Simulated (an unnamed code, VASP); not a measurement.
# YCl in VASP and in the unnamed code

```
Y Cl
1.0
     1.89491    1.09403    9.17500
    -1.89491    1.09403    9.17500
     0.00000   -2.18806    9.17500
Y Cl
2 2
Cartesian
  0.0000 0.0000 5.9682
  0.0000 0.0000 21.5568
  0.0000 0.0000 10.6880
  0.0000 0.0000 16.8370
```

Change from the starting cell: equal xx and yy strain of +1 %.

Alike in both runs: task single point; functional PBEsol; k mesh 8 × 8 × 8; occupations fermi-dirac, width 0.02 eV; no spin polarisation.

```csv
,VASP,unnamed code
version,VASP 6.6.1,unnamed code
potentials or method,"VASP PAW PBE potentials, release 64 (Y_sv, Cl), cutoff 520 eV","all-electron LAPW, scalar-relativistic"
```

|  | VASP | unnamed code | unnamed code less VASP |
| --- | --- | --- | --- |
| pressure (GPa) | -1.5 | -1.5 | +0.05 |
| traceless stress, the component that is largest in VASP (GPa) | 1.71 | 1.67 | -0.041 |
| rms of the force components (eV/Å) | 0.101 | 0.107 | +0.0059 |

VASP's potentials were made for PBE, not for PBEsol. Atom by atom the forces differ by 0.006 eV/Å (rms over components). The unnamed code ran all-electron here, and VASP with PAW potentials.

How long it took:

|  | VASP | unnamed code |
| --- | --- | --- |
| wall time | not given | 76 s |
| run on | 1 core | 1 thread |
| processor | Intel Xeon 8259CL | Arm Neoverse V2 |
| launch command | `mpirun -np 1 vasp_std > vasp.out` | `dft run input.yaml --threads 1 --pin off --max-ram 4096MiB --backend cpu --events-out ev --progress --plain --runs-dir out` |

Each run was timed once on a host shared with other jobs, which can slow it. A run may also have computed things that aren't shown. The unnamed code was a development build.
